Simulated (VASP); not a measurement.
Write the native input for VASP 6.6.1 that does the following.

```
Task                   : relaxation of cell and atoms
Functional             : PBEsol
Potentials or basis    : VASP PAW PBE potentials, release 64 (Rh_pv)
Cutoff                 : 500 eV
k mesh                 : 18 × 18 × 18
Occupations            : fermi-dirac, width 0.08 eV
Spin                   : no spin polarisation
Target pressure        : 52 GPa
Dipole correction      : no
Further INCAR settings : ALGO = Normal; EDIFF = 1e-07; IBRION = 2; EDIFFG = -0.005; NSW = 60; ISIF = 3
```

The structure of Rh lies in POSCAR:

```
Rh
1.0
    0.0000000000      1.8115708869      1.8115708869
    1.8115708869      0.0000000000      1.8115708869
    1.8115708869      1.8115708869      0.0000000000
Rh
1
Direct
    0.0000000000      0.0000000000      0.0000000000
```

The input as run:

INCAR

```
SYSTEM = Rh
PREC = Accurate
ENCUT = 500
EDIFF = 1E-7
ISMEAR = -1
SIGMA = 0.08
LREAL = .FALSE.
LASPH = .TRUE.
NELM = 120
ALGO = Normal
ISIF = 3
LWAVE = .FALSE.
LCHARG = .FALSE.
GGA = PS
IBRION = 2
NSW = 60
EDIFFG = -0.005
PSTRESS = 520.0
GGA_COMPAT = .FALSE.
NELMIN = 4
```

KPOINTS

```
Automatic mesh
0
G
  18 18 18
  0 0 0
```

Potentials or basis: VASP PAW PBE potentials, release 64 (Rh_pv).

Run with:

```sh
$ cat potpaw_PBE.64/Rh_pv/POTCAR > POTCAR
$ mpirun -np 1 vasp_std > vasp.out
```

Results of the run:

```json
{
  "Pressure after relaxing": "52.0 GPa",
  "Band gap on the k mesh": "zero (an odd number of electrons rules out a gap without spin polarisation)"
}
```

Caveat: the cell is relaxed towards a set pressure, so the run minimises the enthalpy, not the energy; the PAW data sets were made with another functional, which shifts forces and pressure a little.

Wall time 19 s on 1 thread of Intel Xeon 8481C, on a shared host, peak memory 0.14 GiB.
